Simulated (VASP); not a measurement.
# TlPtN (C2/m) in VASP: single point with PBE

Aim: the single point of TlPtN with PBE.

All numbers are computed with VASP 6.6.1; they aren't measurements. Logs are shortened: lines on timing, memory, paths and dates and some standing lists are left out, and cuts for length are marked.

**1. The cell of the first run**

It takes space group C2/m (No. 12, monoclinic). Conventional cell: a = 8.226 Å, b = 3.703 Å, c = 5.930 Å, α = 90.00°, β = 132.05°, γ = 90.00°. Within 3.9 Å of Tl (site symmetry 2/m) lie 6 N at 2.97 to 3.58 Å and 6 Pt at 3.06 to 3.50 Å and 2 Tl at 3.70 Å. Pt (site symmetry 2/m) has 2 N at 1.85 Å within 2.5 Å. N (site symmetry 2/m) has 2 Pt at 1.85 Å within 2.5 Å.

The cell was generated, and may not be a known phase.

**2. Single point, PBE**

Input file INCAR:

```
SYSTEM = TlPtN
  PREC = Accurate
  ENCUT = 600
  EDIFF = 1E-6
  ISMEAR = 0
  SIGMA = 0.15
  LREAL = .False.
  LASPH = .True.
  NELM = 120
  ALGO = Normal
  ISIF = 2
  LWAVE = .False.
  LCHARG = .False.
  GGA = PE
  NBANDS = 21
  GGA_COMPAT = .False.
```

Input file KPOINTS:

```
regular mesh
0
Gamma
  4 4 3
  0 0 0
```

Input file POSCAR:

```
TlPtN
1.0
    4.1126424901     -1.8514397162     -0.0595705590
    4.1126424901      1.8514397162     -0.0595705590
   -3.9077496084      0.0000000000      4.4607565693
Tl Pt N
1 1 1
Direct
    0.5000000000      0.5000000000      0.0000000000
    0.0000000000      0.0000000000      0.5000000000
    0.5000000000      0.5000000000      0.5000000000
```

Potentials or basis: VASP PAW PBE potentials, release 64 (Tl_d, Pt, N).

Started as:

```
cat potpaw_PBE.64/Tl_d/POTCAR potpaw_PBE.64/Pt/POTCAR potpaw_PBE.64/N/POTCAR > POTCAR
mpirun -np 1 vasp_std > vasp.out
```

OUTCAR:

```text
SYSTEM = TlPtN
   PREC = Accurate
   ENCUT = 600
   EDIFF = 1E-6
   ISMEAR = 0
   LREAL = .False.
   LASPH = .True.
   NELM = 120
   ISIF = 2
   GGA = PE

 ion  position               nearest neighbor table
   1  0.500  0.500  0.000-   2 3.06   2 3.06   2 3.50   2 3.50   2 3.50   2 3.50
   2  0.000  0.000  0.500-   3 1.85   3 1.85   1 3.06   1 3.06   1 3.50   1 3.50   1 3.50   1 3.50

   3  0.500  0.500  0.500-   2 1.85   2 1.85

  LATTYP: Found a base centered monoclinic cell.
 ALAT       =     8.2261477990
 B/A-ratio  =     0.4501352909
 C/A-ratio  =     0.7209125958
 COS(beta)  =    -0.6697676980

  Lattice vectors:

 A1 = (   4.1126424901,  -1.8514397162,  -0.0595705590)
 A2 = (   4.1126424901,   1.8514397162,  -0.0595705590)
 A3 = (  -3.9077496084,   0.0000000000,   4.4607565693)

Analysis of symmetry for initial positions (statically):
=====================================================================
 Subroutine PRICEL returns:
 Original cell was already a primitive cell.

 Routine SETGRP: Setting up the symmetry group for a
 base centered monoclinic supercell.

 Subroutine GETGRP returns: Found  4 space group operations
 (whereof  4 operations were pure point group operations)
 out of a pool of  4 trial point group operations.

The static configuration has the point symmetry C_2h.

Analysis of symmetry for dynamics (positions and initial velocities):
=====================================================================
 Subroutine PRICEL returns:
 Original cell was already a primitive cell.

 Routine SETGRP: Setting up the symmetry group for a
 base centered monoclinic supercell.

 Subroutine GETGRP returns: Found  4 space group operations
 (whereof  4 operations were pure point group operations)
 out of a pool of  4 trial point group operations.

The dynamic configuration has the point symmetry C_2h.

 Subroutine INISYM returns: Found  4 space group operations
 (whereof  4 operations are pure point group operations),
 and found     1 'primitive' translations

----------------------------------------------------------------------------------------

                                     Primitive cell

  volume of cell :      67.0692

  direct lattice vectors                    reciprocal lattice vectors
     4.112642490 -1.851439716 -0.059570559     0.123138849 -0.270060103  0.107873134
     4.112642490  1.851439716 -0.059570559     0.123138849  0.270060103  0.107873134
    -3.907749608  0.000000000  4.460756569     0.003288882  0.000000000  0.227058372

  length of vectors
     4.510566032  4.510566032  5.930333563     0.315804129  0.315804129  0.227082190

  position of ions in fractional coordinates (direct lattice)
     0.500000000  0.500000000  1.000000000
     0.000000000  0.000000000  0.500000000
     0.500000000  0.500000000  0.500000000

  ion indices of the primitive-cell ions
   primitive index   ion index
                 1           1
                 2           2
                 3           3

----------------------------------------------------------------------------------------

 KPOINTS: regular mesh

Automatic generation of k-mesh.
 Grid dimensions read from file:
 generate k-points for:    4    4    3

 Generating k-lattice:

  Cartesian coordinates                     Fractional coordinates (reciprocal lattice)
     0.030784712 -0.067515026  0.026968283     0.250000000  0.000000000  0.000000000
     0.030784712  0.067515026  0.026968283     0.000000000  0.250000000  0.000000000
     0.001096294  0.000000000  0.075686124     0.000000000  0.000000000  0.333333333

  Length of vectors
     0.078951032  0.078951032  0.075694063

  Shift w.r.t. Gamma in fractional coordinates (k-lattice)
     0.000000000  0.000000000  0.000000000

 Subroutine IBZKPT returns following result:
 ===========================================

 Found     17 irreducible k-points:

 Following reciprocal coordinates:
            Coordinates               Weight
  0.000000  0.000000  0.000000      1.000000
  0.250000  0.000000  0.000000      4.000000
  0.500000  0.000000  0.000000      2.000000
  0.250000  0.250000  0.000000      2.000000
  0.500000  0.250000  0.000000      4.000000
 -0.250000  0.250000  0.000000      2.000000
[... 9 lines left out ...]
 -0.250000  0.500000  0.333333      4.000000
 -0.250000 -0.250000  0.333333      2.000000
   k-points           NKPTS =     17   k-points in BZ     NKDIM =     17   number of bands    NBANDS=     21
   number of dos      NEDOS =    301   number of ions     NIONS =      3
   total plane-waves  NPLWV =  62208
   dimension x,y,z NGX =    36 NGY =   36 NGZ =   48
   dimension x,y,z NGXF=    72 NGYF=   72 NGZF=   96
   ions per type =               1   1   1
   NGX,Y,Z   is equivalent  to a cutoff of  13.27, 13.27, 13.46 a.u.
   NGXF,Y,Z  is equivalent  to a cutoff of  26.54, 26.54, 26.91 a.u.
 SYSTEM =  TlPtN
   PREC   = accura    normal or accurate (medium, high low for compatibility)
   ISTART =      0    job   : 0-new  1-cont  2-samecut
   ICHARG =      2    charge: 1-file 2-atom 10-const
   ISPIN  =      1    spin polarized calculation?
   LNONCOLLINEAR =      F non collinear calculations
   LSORBIT =      F    spin-orbit coupling
   LASPH  =      T    aspherical Exc in radial PAW
   ENCUT  =  600.0 eV  44.10 Ry    6.64 a.u.   9.01  9.01 11.84*2*pi/ulx,y,z
   NELM   =    120;   NELMIN=  2; NELMDL= -5     # of ELM steps
   EDIFF  = 0.1E-05   stopping-criterion for ELM
   LREAL  =      F    real-space projection
   EDIFFG = 0.1E-04   stopping-criterion for IOM
   NSW    =      0    number of steps for IOM
   IBRION =     -1    ionic relax: 0-MD 1-quasi-New 2-CG
   NFREE  =      0    steps in history (QN), initial steepest desc. (CG)
   ISIF   =      2    stress and relaxation
   ISYM   =      2    0-nonsym 1-usesym 2-fastsym
   POTIM  = 0.5000    time-step for ionic-motion
   TEBEG  =    0.0;   TEEND  =   0.0 temperature during run
   PSTRESS=    0.0 pullay stress
   NELECT =      28.0000    total number of electrons
   NUPDOWN=      -1.0000    fix difference up-down
   EMIN   =  10.00;   EMAX   =-10.00  energy-range for DOS
   EFERMI =   0.00;   METHOD = LEGACY
   ISMEAR =     0;   SIGMA  =   0.15  broadening in eV -4-tet -1-fermi 0-gaus
   EFERMI_NEDOS =   21; number of points for ismear=-14 and -15
   IALGO  =     38    algorithm
   IMIX   =      4    mixing-type and parameters
     AMIX     =   0.40;   BMIX     =  1.00
     AMIX_MAG =   1.60;   BMIX_MAG =  1.00
  volume/ion in A,a.u.               =      22.36       150.87
  Fermi-wavevector in a.u.,A,eV,Ry     =   1.223545  2.312164 20.368760  1.497062
  Thomas-Fermi vector in A             =   2.358652
   LORBIT       =      0    0 simple, 1 ext, 2 COOP (PROOUT), +10 PAW based schemes
   GGA     = PE    functional components
   LHFCALC =     F    Hartree Fock is set to
   AEXX    =    0.0000 exact exchange contribution
   IVDW    =     0    specifies the selected vdW correction
   LEPSILON=     F    determine dielectric tensor
   LRPA    =     F    only Hartree local field effects (RPA)
 non-spin polarized calculation
 Gauss-broadening in eV      SIGMA  =   0.15
  energy-cutoff  :      600.00
  volume of cell :       67.07
 maximum number of plane-waves:      2262
   NGX = 19   NGY = 19   NGZ = 23

 number of electron      28.0000004 magnetization

 Free energy of the ion-electron system (eV)
  ---------------------------------------------------
  ext. energy  EPLUGINS =         0.00000000
  ---------------------------------------------------
  free energy    TOTEN  =       -15.38712909 eV

  energy without entropy =      -15.35232402  energy(sigma->0) =      -15.36972655

 E-fermi :   4.6832     XC(G=0):  -9.8280

 val. band max:        4.6765815209   @ k =   0.5000   0.2500   0.3333
 cond. band min:       4.6990412999   @ k =   0.2500   0.0000   0.3333
 fundamental gap:      0.0224597790
 Fermi energy:         4.6832008037

 k-point     1 :       0.0000    0.0000    0.0000
  band No.  band energies     occupation
      1     -11.2296      2.00000
      2      -6.4892      2.00000
      3      -6.2657      2.00000
      4      -6.2621      2.00000
      5      -6.2465      2.00000
      6      -6.2436      2.00000
[... 13 lines left out ...]
     20      12.4794      0.00000
     21      14.3580      0.00000

 k-point     2 :       0.2500    0.0000    0.0000
  band No.  band energies     occupation
      1     -10.4439      2.00000
      2      -6.3512      2.00000
      3      -6.3123      2.00000
      4      -6.2897      2.00000
      5      -6.2260      2.00000
      6      -6.2104      2.00000
[... 13 lines left out ...]
     20      12.4927      0.00000
     21      13.6902      0.00000

 k-point     3 :       0.5000    0.0000    0.0000
  band No.  band energies     occupation
      1      -9.2450      2.00000
      2      -6.3608      2.00000
      3      -6.3216      2.00000
      4      -6.2262      2.00000
      5      -6.1865      2.00000
      6      -6.1237      2.00000
[... 13 lines left out ...]
     20      11.4783      0.00000
     21      13.6547      0.00000

 k-point     4 :       0.2500    0.2500    0.0000
  band No.  band energies     occupation
      1     -11.1950      2.00000
      2      -6.4819      2.00000
      3      -6.2496      2.00000
      4      -6.2304      2.00000
      5      -6.2153      2.00000
      6      -6.2053      2.00000
[... 13 lines left out ...]
     20      14.1887      0.00000
     21      15.2292      0.00000

 k-point     5 :       0.5000    0.2500    0.0000
  band No.  band energies     occupation
      1     -10.4059      2.00000
      2      -6.3619      2.00000
      3      -6.2982      2.00000
      4      -6.2814      2.00000
      5      -6.1990      2.00000
      6      -6.1733      2.00000
[... 13 lines left out ...]
     20      13.7594      0.00000
     21      15.2704      0.00000

 k-point     6 :      -0.2500    0.2500    0.0000
  band No.  band energies     occupation
      1      -9.2397      2.00000
      2      -6.3574      2.00000
      3      -6.3475      2.00000
      4      -6.2875      2.00000
      5      -6.1989      2.00000
      6      -6.1293      2.00000
[... 13 lines left out ...]
     20      13.7732      0.00000
     21      14.3013      0.00000

 k-point     7 :       0.5000    0.5000    0.0000
  band No.  band energies     occupation
      1     -11.1693      2.00000
      2      -6.5060      2.00000
      3      -6.2365      2.00000
      4      -6.2353      2.00000
      5      -6.2242      2.00000
      6      -6.1628      2.00000
[... 13 lines left out ...]
     20      14.6995      0.00000
     21      17.4348      0.00000
[... 123 lines left out ...]
      1     -10.3859      2.00000
      2      -6.3771      2.00000
      3      -6.2992      2.00000
      4      -6.2965      2.00000
      5      -6.2688      2.00000
      6      -6.1840      2.00000
[... 13 lines left out ...]
     20      13.8655      0.00000
     21      15.1389      0.00000

 k-point    14 :      -0.2500    0.2500    0.3333
  band No.  band energies     occupation
      1      -9.2014      2.00000
      2      -6.3731      2.00000
      3      -6.3301      2.00000
      4      -6.2558      2.00000
      5      -6.2098      2.00000
      6      -6.1942      2.00000
[... 13 lines left out ...]
     20      13.4326      0.00000
     21      14.0685      0.00000

 k-point    15 :       0.5000    0.5000    0.3333
  band No.  band energies     occupation
      1     -11.1629      2.00000
      2      -6.4937      2.00000
      3      -6.2683      2.00000
      4      -6.2423      2.00000
      5      -6.2244      2.00000
      6      -6.1939      2.00000
[... 13 lines left out ...]
     20      13.1295      0.00000
     21      14.4023      0.00000

 k-point    16 :      -0.2500    0.5000    0.3333
  band No.  band energies     occupation
      1     -10.3966      2.00000
      2      -6.3506      2.00000
      3      -6.3073      2.00000
      4      -6.2815      2.00000
      5      -6.2585      2.00000
      6      -6.2006      2.00000
[... 13 lines left out ...]
     20      13.1279      0.00000
     21      13.8633      0.00000

 k-point    17 :      -0.2500   -0.2500    0.3333
  band No.  band energies     occupation
      1     -11.1881      2.00000
      2      -6.4946      2.00000
      3      -6.2832      2.00000
      4      -6.2485      2.00000
      5      -6.2394      2.00000
      6      -6.2308      2.00000
[... 13 lines left out ...]
     20      12.1347      0.00000
     21      14.6761      0.00000

------------------------ aborting loop because EDIFF is reached ----------------------------------------

  FORCE on cell =-STRESS in cart. coord.  units (eV):
  Direction    XX          YY          ZZ          XY          YZ          ZX
  --------------------------------------------------------------------------------------
  -------------------------------------------------------------------------------------
  Total        0.2156974     -0.0808912     -0.0752680      0.0000000      0.0000000     -0.0003375
  in kB        5.1526709     -1.9323629     -1.7980344      0.0000000      0.0000000     -0.0080617
  external PRESSURE =       0.4740912 kB  Pullay stress =       0.0000000 kB

 VOLUME and BASIS-vectors are now :
 -----------------------------------------------------------------------------
  energy-cutoff  :      600.00
  volume of cell :       67.07
      direct lattice vectors                 reciprocal lattice vectors
     4.112642490 -1.851439716 -0.059570559     0.123138849 -0.270060103  0.107873134
     4.112642490  1.851439716 -0.059570559     0.123138849  0.270060103  0.107873134
    -3.907749608  0.000000000  4.460756569     0.003288882  0.000000000  0.227058372

 POSITION                                       TOTAL-FORCE (eV/Angst)
 -----------------------------------------------------------------------------------
      4.11264      0.00000     -0.05957        -0.000000     -0.000000      0.000000
     -1.95387      0.00000      2.23038         0.000000      0.000000      0.000000
      2.15877      0.00000      2.17081         0.000000     -0.000000      0.000000
 -----------------------------------------------------------------------------------
    total drift:                                0.000000     -0.000000      0.000000

  FREE ENERGIE OF THE ION-ELECTRON SYSTEM (eV)
  ---------------------------------------------------
  free  energy   TOTEN  =       -15.3871290931 eV

  energy  without entropy=      -15.3523240153  energy(sigma->0) =      -15.36972655
```

Wall time 69 s (1 thread of Intel Xeon (Emerald Rapids), shared host); peak memory 0.24 GiB.

What came out:

- Free energy: -15.3871 eV
- Pressure: 0.0 GPa
- Band gap on the k mesh: zero (bands 14 and 15 overlap by 3.18 eV)

Stress tensor (GPa, compression positive):
```
 0.52  0.00  0.00
 0.00 -0.19  0.00
 0.00  0.00 -0.18
```

Caveat: the k points lie up to 0.50 Å⁻¹ apart, too coarse for converged energies and pressures of a metal; spin-orbit coupling is left out, which moves the levels of the heavy elements.

The gap in the log of VASP goes by the Fermi energy; the results here count the filled bands.